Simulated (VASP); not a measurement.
**ZnS: vibrations by perturbation theory with PBE**

Crystal: ZnS.

```xyz
2
Lattice="0.0000 2.7212 2.7212 2.7212 0.0000 2.7212 2.7212 2.7212 0.0000" Properties=species:S:1:pos:R:3 pbc="T T T"
Zn    0.0000    0.0000    0.0000
S     1.3606    1.3606    1.3606
```

```yaml
Program: VASP 6.6.1
Task: vibrations by perturbation theory
Functional: PBE
Potentials_or_basis: VASP PAW PBE potentials, release 64 (Zn, S)
Cutoff: 500 eV
k_mesh: 6 × 6 × 6
Occupations: gaussian, width 0.01 eV
Spin: no spin polarisation
Dipole_correction: no
Further_INCAR_settings: ALGO = Normal; EDIFF = 1e-08; NBANDS = 16; IBRION = 8; NSW = 1
```

| Property | Result |
| --- | --- |
| Electronic dielectric tensor (diagonal) | 6.35 |
| Born charges (mean of the diagonal) | Zn +2.09; S -2.09 e |
| Highest phonon frequency at Γ, LO-TO splitting left out | 261 cm⁻¹ |

Phonon frequencies in cm⁻¹ (negative: imaginary):
```
              q point           frequencies
(0.000, 0.000, 0.000)  -1 -1 -1 261 261 261
```

Electronic dielectric tensor:
```
6.35 0.00 0.00
0.00 6.35 0.00
0.00 0.00 6.35
```

Born effective charge tensors (e):
atom 1, Zn
```
2.09 0.00 0.00
0.00 2.09 0.00
0.00 0.00 2.09
```
atom 2, S
```
-2.09  0.00  0.00
 0.00 -2.09  0.00
 0.00  0.00 -2.09
```

Run time: 4.3 min on 1 thread of Intel Xeon 8259CL (shared host), peak memory 0.22 GiB.
